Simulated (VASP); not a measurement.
Input of a VASP 6.6.1 run:

Contents of INCAR:

```
SYSTEM = Fe3I
PREC = Accurate ; ENCUT = 600
EDIFF = 1E-6 ; ISMEAR = -1
SIGMA = 0.1 ; LREAL = .FALSE.
LASPH = .TRUE. ; NELM = 120
ALGO = Normal ; ISIF = 2
LWAVE = .FALSE. ; LCHARG = .TRUE.
GGA = PE ; LELF = .TRUE.
LVHAR = .TRUE. ; NBANDS = 24
GGA_COMPAT = .FALSE.
```

The input KPOINTS:

```
regular mesh
0
G
  8 8 8
  0 0 0
```

Contents of POSCAR:

```
Fe3I
1.0
    4.2426890000      0.0000000000      0.0000000000
    0.0000000000      4.2426890000      0.0000000000
    0.0000000000      0.0000000000      4.2426890000
Fe I
3 1
Direct
    0.0000000000      0.5000000000      0.5000000000
    0.5000000000      0.0000000000      0.5000000000
    0.5000000000      0.5000000000      0.0000000000
    0.0000000000      0.0000000000      0.0000000000
```

Potentials or basis: VASP PAW PBE potentials, release 64 (Fe, I).

Run with:

```sh
$ cat potpaw_PBE.64/Fe/POTCAR potpaw_PBE.64/I/POTCAR > POTCAR
$ mpirun -np 1 vasp_std > vasp.out
```

**Question.** Predict the pressure.

**Answer.** -25.2 GPa.

**Question.** Predict the band gap on the k mesh.

**Answer.** Zero (an odd number of electrons rules out a gap without spin polarisation).

Caveat: the cell stands under tension; spin-orbit coupling is left out, which moves the levels of the heavy elements; the run has no spin polarisation. Spin polarisation is off, so any magnetic state and its effect on volume and gap are missing.

The PBE single point behind this (4 atoms in its input) took 64 s (wall time) on one MPI rank of Intel Xeon 8481C. The host was shared, so the time is rough.
